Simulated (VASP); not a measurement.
Here is a VASP 6.6.1 calculation.

The input INCAR:

```
SYSTEM = CdS
PREC     = Accurate       ! precision mode
ENCUT    = 520            ! plane-wave cutoff, eV
EDIFF    = 1E-6           ! SCF threshold, eV
ISMEAR   = -1             ! smearing method
SIGMA    = 0.1            ! smearing width, eV
LREAL    = .False.        ! projectors in reciprocal space
LASPH    = .True.         ! aspherical terms in the spheres
NELM     = 60             ! most SCF steps
ALGO     = Normal         ! electronic algorithm
ISIF     = 2              ! what is computed and relaxed
LWAVE    = .False.        ! write WAVECAR
LCHARG   = .False.        ! write CHGCAR
NBANDS   = 26             ! bands
```

The input KPOINTS:

```
Automatic mesh
0
Gamma
  12 12 6
  0 0 0
```

File POSCAR:

```
CdS
1.0
    4.0734310710      0.0000000000      0.0000000000
   -2.0367155355      3.5276947880      0.0000000000
    0.0000000000      0.0000000000      6.6387229114
Cd S
2 2
Direct
    0.3333333333      0.6666666667     -0.0005218333
    0.6666666667      0.3333333333      0.4994781667
    0.3333333333      0.6666666667      0.3755218333
    0.6666666667      0.3333333333      0.8755218333
```

Potentials or basis: VASP PAW LDA potentials, release 64 (Cd, S).

Launch:

```sh
$ cat potpaw_LDA.64/Cd/POTCAR potpaw_LDA.64/S/POTCAR > POTCAR
$ mpirun -np 1 vasp_std > vasp.out
```

Question: Predict the pressure.

Answer: 0.6 GPa.

Question: What does it give for the band gap on the k mesh?

Answer: 1.06 eV.

A k mesh can miss the band edges.

Cost: the LDA single point behind this (4 atoms in its input) took 91 s (wall time) on one MPI rank of Intel Xeon 6975P-C (Granite Rapids). The host was shared, so the time is rough.
